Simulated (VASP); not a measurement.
# Ag (Fm-3m) in VASP: further runs, part 2 of 3

VASP 6.6.1. Earlier steps stand in the parts before.

**3. Single point, PBE**

INCAR reads:

```
ALGO     = Normal         # electronic algorithm
EDIFF    = 1E-7           # SCF threshold, eV
ENCUT    = 520            # plane-wave cutoff, eV
GGA      = PE             # functional
ISIF     = 2              # what is computed and relaxed
ISMEAR   = -1             # smearing method
LASPH    = True           # aspherical terms in the spheres
LCHARG   = True           # write CHGCAR
LELF     = True           # ELF
LREAL    = False          # projectors in reciprocal space
LVHAR    = True         
LWAVE    = False          # write WAVECAR
NBANDS   = 12             # bands
NELM     = 60             # most SCF steps
PREC     = Accurate       # precision mode
SIGMA    = 0.15           # smearing width, eV
```

KPOINTS reads:

```
k-points
0
Gamma
  20 20 20
```

POSCAR reads:

```
Ag
1.0
    0.0000000000      2.0741718133      2.0741718133
    2.0741718133      0.0000000000      2.0741718133
    2.0741718133      2.0741718133      0.0000000000
Ag
1
Direct
    0.0000000000      0.0000000000      0.0000000000
```

Potentials or basis: VASP PAW PBE potentials, release 64 (Ag).

The run is started by

```
$ cat potpaw_PBE.64/Ag/POTCAR > POTCAR
$ mpirun -np 1 vasp_std > vasp.out
```

OUTCAR:

```text
EDIFF = 1E-7
   ENCUT = 520
   GGA = PE
   ISIF = 2
   ISMEAR = -1
   LASPH = True
   LREAL = False
   NELM = 60
   PREC = Accurate

 ion  position               nearest neighbor table
   1  0.000  0.000  0.000-

  LATTYP: Found a face centered cubic cell.
 ALAT       =     4.1483436266

  Lattice vectors:

 A1 = (   0.0000000000,   2.0741718133,   2.0741718133)
 A2 = (   2.0741718133,   0.0000000000,   2.0741718133)
 A3 = (   2.0741718133,   2.0741718133,   0.0000000000)

Analysis of symmetry for initial positions (statically):
=====================================================================
 Subroutine PRICEL returns:
 Original cell was already a primitive cell.

 Routine SETGRP: Setting up the symmetry group for a
 face centered cubic supercell.

 Subroutine GETGRP returns: Found 48 space group operations
 (whereof 48 operations were pure point group operations)
 out of a pool of 48 trial point group operations.

The static configuration has the point symmetry O_h .

Analysis of symmetry for dynamics (positions and initial velocities):
=====================================================================
 Subroutine PRICEL returns:
 Original cell was already a primitive cell.

 Routine SETGRP: Setting up the symmetry group for a
 face centered cubic supercell.

 Subroutine GETGRP returns: Found 48 space group operations
 (whereof 48 operations were pure point group operations)
 out of a pool of 48 trial point group operations.

The dynamic configuration has the point symmetry O_h .

 Subroutine INISYM returns: Found 48 space group operations
 (whereof 48 operations are pure point group operations),
 and found     1 'primitive' translations

----------------------------------------------------------------------------------------

                                     Primitive cell

  volume of cell :      17.8470

  direct lattice vectors                    reciprocal lattice vectors
     0.000000000  2.074171813  2.074171813    -0.241060069  0.241060069  0.241060069
     2.074171813  0.000000000  2.074171813     0.241060069 -0.241060069  0.241060069
     2.074171813  2.074171813  0.000000000     0.241060069  0.241060069 -0.241060069

  length of vectors
     2.933321909  2.933321909  2.933321909     0.417528287  0.417528287  0.417528287

  position of ions in fractional coordinates (direct lattice)
     0.000000000  0.000000000  0.000000000

  ion indices of the primitive-cell ions
   primitive index   ion index
                 1           1

----------------------------------------------------------------------------------------

 KPOINTS: k-points

Automatic generation of k-mesh.
 Grid dimensions read from file:
 generate k-points for:   20   20   20

 Generating k-lattice:

  Cartesian coordinates                     Fractional coordinates (reciprocal lattice)
    -0.012053003  0.012053003  0.012053003     0.050000000  0.000000000  0.000000000
     0.012053003 -0.012053003  0.012053003     0.000000000  0.050000000  0.000000000
     0.012053003  0.012053003 -0.012053003     0.000000000  0.000000000  0.050000000

  Length of vectors
     0.020876414  0.020876414  0.020876414

  Shift w.r.t. Gamma in fractional coordinates (k-lattice)
     0.000000000  0.000000000  0.000000000

 Subroutine IBZKPT returns following result:
 ===========================================

 Found    256 irreducible k-points:

 Following reciprocal coordinates:
            Coordinates               Weight
  0.000000  0.000000  0.000000      1.000000
  0.050000  0.000000  0.000000      8.000000
  0.100000  0.000000  0.000000      8.000000
  0.150000  0.000000  0.000000      8.000000
  0.200000  0.000000  0.000000      8.000000
  0.250000  0.000000  0.000000      8.000000
[... 16 lines left out ...]
 -0.400000  0.050000  0.000000     24.000000
 -0.350000  0.050000  0.000000     24.000000
 [... further k-points ...]
   k-points           NKPTS =    256   k-points in BZ     NKDIM =    256   number of bands    NBANDS=     12
   number of dos      NEDOS =    301   number of ions     NIONS =      1
   total plane-waves  NPLWV =  13824
   dimension x,y,z NGX =    24 NGY =   24 NGZ =   24
   dimension x,y,z NGXF=    48 NGYF=   48 NGZF=   48
   ions per type =               1
   NGX,Y,Z   is equivalent  to a cutoff of  13.60, 13.60, 13.60 a.u.
   NGXF,Y,Z  is equivalent  to a cutoff of  27.20, 27.20, 27.20 a.u.
 SYSTEM =  unknown system
   PREC   = accura    normal or accurate (medium, high low for compatibility)
   ISTART =      0    job   : 0-new  1-cont  2-samecut
   ICHARG =      2    charge: 1-file 2-atom 10-const
   ISPIN  =      1    spin polarized calculation?
   LNONCOLLINEAR =      F non collinear calculations
   LSORBIT =      F    spin-orbit coupling
   LASPH  =      T    aspherical Exc in radial PAW
   ENCUT  =  520.0 eV  38.22 Ry    6.18 a.u.   5.45  5.45  5.45*2*pi/ulx,y,z
   NELM   =     60;   NELMIN=  2; NELMDL= -5     # of ELM steps
   EDIFF  = 0.1E-06   stopping-criterion for ELM
   LREAL  =      F    real-space projection
   EDIFFG = 0.1E-05   stopping-criterion for IOM
   NSW    =      0    number of steps for IOM
   IBRION =     -1    ionic relax: 0-MD 1-quasi-New 2-CG
   NFREE  =      0    steps in history (QN), initial steepest desc. (CG)
   ISIF   =      2    stress and relaxation
   ISYM   =      2    0-nonsym 1-usesym 2-fastsym
   POTIM  = 0.5000    time-step for ionic-motion
   TEBEG  =    0.0;   TEEND  =   0.0 temperature during run
   PSTRESS=    0.0 pullay stress
   NELECT =      11.0000    total number of electrons
   NUPDOWN=      -1.0000    fix difference up-down
   EMIN   =  10.00;   EMAX   =-10.00  energy-range for DOS
   EFERMI =   0.00;   METHOD = LEGACY
   ISMEAR =    -1;   SIGMA  =   0.15  broadening in eV -4-tet -1-fermi 0-gaus
   EFERMI_NEDOS =   21; number of points for ismear=-14 and -15
   IALGO  =     38    algorithm
   IMIX   =      4    mixing-type and parameters
     AMIX     =   0.40;   BMIX     =  1.00
     AMIX_MAG =   1.60;   BMIX_MAG =  1.00
  volume/ion in A,a.u.               =      17.85       120.44
  Fermi-wavevector in a.u.,A,eV,Ry     =   1.393213  2.632792 26.409504  1.941044
  Thomas-Fermi vector in A             =   2.516881
   LORBIT       =      0    0 simple, 1 ext, 2 COOP (PROOUT), +10 PAW based schemes
   GGA     = PE    functional components
   LHFCALC =     F    Hartree Fock is set to
   AEXX    =    0.0000 exact exchange contribution
   IVDW    =     0    specifies the selected vdW correction
   LEPSILON=     F    determine dielectric tensor
   LRPA    =     F    only Hartree local field effects (RPA)
 non-spin polarized calculation
  energy-cutoff  :      520.00
  volume of cell :       17.85
 maximum number of plane-waves:       531
 NGX is ok and might be reduce to    24

 number of electron      11.0000000 magnetization

 Free energy of the ion-electron system (eV)
  ---------------------------------------------------
  ext. energy  EPLUGINS =         0.00000000
  ---------------------------------------------------
  free energy    TOTEN  =        -2.72871160 eV

  energy without entropy =       -2.71015806  energy(sigma->0) =       -2.71943483

 E-fermi :   7.8379     XC(G=0): -11.9393

 val. band max:        7.7385150803   @ k =   0.4500   0.4000   0.0500
 cond. band min:       7.8387159118   @ k =   0.5000   0.3000   0.1000
 fundamental gap:      0.1002008315
 Fermi energy:         7.8378713189

 k-point     1 :       0.0000    0.0000    0.0000
  band No.  band energies     occupation
      1       0.3732      2.00000
      2       3.1646      2.00000
      3       3.1646      2.00000
      4       3.1646      2.00000
      5       4.1175      2.00000
      6       4.1175      2.00000
      7      23.7298      0.00000
      8      27.0379      0.00000
      9      27.0379      0.00000
     10      27.0379      0.00000
     11      31.7371      0.00000
     12      32.5942      0.00000

 k-point     2 :       0.0500    0.0000    0.0000
  band No.  band energies     occupation
      1       0.4489      2.00000
      2       3.1479      2.00000
      3       3.1850      2.00000
      4       3.1850      2.00000
      5       4.1098      2.00000
      6       4.1098      2.00000
      7      23.7366      0.00000
      8      26.3342      0.00000
      9      27.0584      0.00000
     10      27.0584      0.00000
     11      31.7990      0.00000
     12      32.5255      0.00000
[... 316 lines left out ...]
 k-point    24 :      -0.3500    0.0500    0.0000
  band No.  band energies     occupation
      1       1.8254      2.00000
      2       3.2164      2.00000
      3       3.2538      2.00000
      4       4.4419      2.00000
      5       4.5297      2.00000
      6       5.5841      2.00000
      7      14.3603      0.00000
      8      23.2116      0.00000
      9      24.9145      0.00000
     10      26.4292      0.00000
     11      29.9220      0.00000
     12      30.2550      0.00000

 [... further k-points ...]
[... 5 lines left out ...]
  --------------------------------------------------------------------------------------
  -------------------------------------------------------------------------------------
  Total       -0.0125651     -0.0125651     -0.0125651     -0.0000000      0.0000000     -0.0000000
  in kB       -1.1280085     -1.1280085     -1.1280085     -0.0000000      0.0000000     -0.0000000
  external PRESSURE =      -1.1280085 kB  Pullay stress =       0.0000000 kB

 VOLUME and BASIS-vectors are now :
 -----------------------------------------------------------------------------
  energy-cutoff  :      520.00
  volume of cell :       17.85
      direct lattice vectors                 reciprocal lattice vectors
     0.000000000  2.074171813  2.074171813    -0.241060069  0.241060069  0.241060069
     2.074171813  0.000000000  2.074171813     0.241060069 -0.241060069  0.241060069
     2.074171813  2.074171813  0.000000000     0.241060069  0.241060069 -0.241060069

 POSITION                                       TOTAL-FORCE (eV/Angst)
 -----------------------------------------------------------------------------------
      0.00000      0.00000      0.00000         0.000000      0.000000      0.000000
 -----------------------------------------------------------------------------------
    total drift:                               -0.000000      0.000000     -0.000000

  FREE ENERGIE OF THE ION-ELECTRON SYSTEM (eV)
  ---------------------------------------------------
  free  energy   TOTEN  =        -2.7287115989 eV

  energy  without entropy=       -2.7101580576  energy(sigma->0) =       -2.71943483
```

It took 15 s on 1 thread of Intel Xeon 6975P-C (Granite Rapids), shared host; peak memory 0.18 GiB.

Results:

```yaml
Free_energy: -2.7287 eV
Pressure: -0.1 GPa
Band_gap_on_the_k_mesh: zero (an odd number of electrons rules out a gap without spin polarisation)
```

Levels at points of the mesh, in eV from the Fermi level:
```tsv
k point	band 2	band 3	band 4	band 5	band 6	band 7	band 8	band 9	band 10	band 11
(0.00, 0.00, 0.00)	-4.67	-4.67	-4.67	-3.72	-3.72	15.89	19.20	19.20	19.20	23.90
(0.50, 0.00, 0.00)	-4.69	-4.69	-2.99	-2.99	-0.30	3.33	15.12	17.38	17.38	22.18
(0.50, 0.50, 0.00)	-6.06	-3.02	-2.79	-2.79	1.62	6.37	10.41	10.41	16.62	16.64
```

**4. Relaxation of cell and atoms, PBE**

INCAR reads:

```
ALGO = Fast
EDIFF = 1E-6
EDIFFG = -0.001
ENCUT = 600
GGA = PE
IBRION = 2
ISIF = 3
ISMEAR = -1
LASPH = True
LCHARG = False
LREAL = False
LWAVE = False
NELM = 60
NSW = 80
PREC = Accurate
SIGMA = 0.15
```

KPOINTS is that of step 3.

POSCAR reads:

```
Ag
1.0
    0.0000000000      2.0735892913      2.0735892913
    2.0735892913      0.0000000000      2.0735892913
    2.0735892913      2.0735892913      0.0000000000
Ag
1
Direct
    0.0000000000      0.0000000000      0.0000000000
```

The run is started by

```
$ cat potpaw_PBE.64/Ag/POTCAR > POTCAR
$ mpirun -np 1 vasp_std > vasp.out
```

It took 12 s on 1 thread of Intel Xeon 6975P-C (Granite Rapids), shared host; peak memory 0.18 GiB.

It converged, with:

| Property | Result |
| --- | --- |
| Free energy | -2.7284 eV |
| Pressure after relaxing | 0.0 GPa |
| Band gap on the k mesh | zero (an odd number of electrons rules out a gap without spin polarisation) |

Final structure:
```cif
data_structure
_symmetry_space_group_name_H-M 'P 1'
_symmetry_Int_Tables_number 1
_cell_length_a 2.9325
_cell_length_b 2.9325
_cell_length_c 2.9325
_cell_angle_alpha 60.000
_cell_angle_beta 60.000
_cell_angle_gamma 60.000
_cell_volume 17.83
loop_
_atom_site_label
_atom_site_type_symbol
_atom_site_fract_x
_atom_site_fract_y
_atom_site_fract_z
_atom_site_occupancy
Ag1 Ag 0.00000 0.00000 0.00000 1
```

Levels at points of the mesh, in eV from the Fermi level:
```
           k point  band 2  band 3  band 4  band 5  band 6  band 7  band 8  band 9
(0.00, 0.00, 0.00)   -4.68   -4.68   -4.68   -3.72   -3.72   15.89   19.21   19.21
(0.50, 0.00, 0.00)   -4.70   -4.70   -2.99   -2.99   -0.30    3.34   15.12   17.38
(0.50, 0.50, 0.00)   -6.06   -3.02   -2.80   -2.80    1.62    6.37   10.41   10.41
```

(Part 2 of 3 ends here.)

The gap in the log of VASP goes by the Fermi energy; the results here count the filled bands.